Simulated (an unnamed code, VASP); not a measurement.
## One calculation of SnH2, two programs

```
Sn H
1.0
     3.15267    0.00000    0.00000
    -1.57634    2.73029    0.00000
     0.00000    0.00000    7.42239
Sn H
1 2
Direct
  0.00000 0.00000 0.00000
  0.00000 0.00000 0.44929
  0.00000 0.00000 0.55071
```

Alike in both runs: functional PBE; k mesh 6 × 6 × 4; occupations gaussian, width 0.1 eV; no spin polarisation.

The unnamed code relaxed the structure, and its values are those at the end. VASP's run is a single point on that final structure, the one shown.

|  | VASP | unnamed code |
| --- | --- | --- |
| version | VASP 6.6.1 | unnamed code |
| potentials or method | VASP PAW PBE potentials, release 64 (Sn_d, H), cutoff 500 eV | scalar-relativistic, plane waves, PAW |
| valence electrons in the cell | 16 | 16 |

|  | VASP | unnamed code | unnamed code less VASP |
| --- | --- | --- | --- |
| gap on the k mesh at the Fermi level (eV) | none | none | - |
| pressure (GPa) | 0.0 | 0.1 | +0.13 |
| rms of the force components (eV/Å) | 0.006 | 0.010 | +0.0037 |

A gap of «none» marks a metal or a gap that the smearing closes.

The k mesh is coarse, so the values compare programs but aren't converged.

Time and hardware:

- unnamed code: 20 s of wall time on 1 thread of an Arm Neoverse V1, started by `dft run input.yaml --threads 1 --pin off --max-ram 2560MiB --backend cpu --events-out ev --progress --plain --runs-dir out`.

Each time is that of a single run on a host shared with other jobs, which can slow it. The unnamed code's time covers its whole relaxation, of 18 steps. The unnamed code was a development build. These times show the scale of the cost.
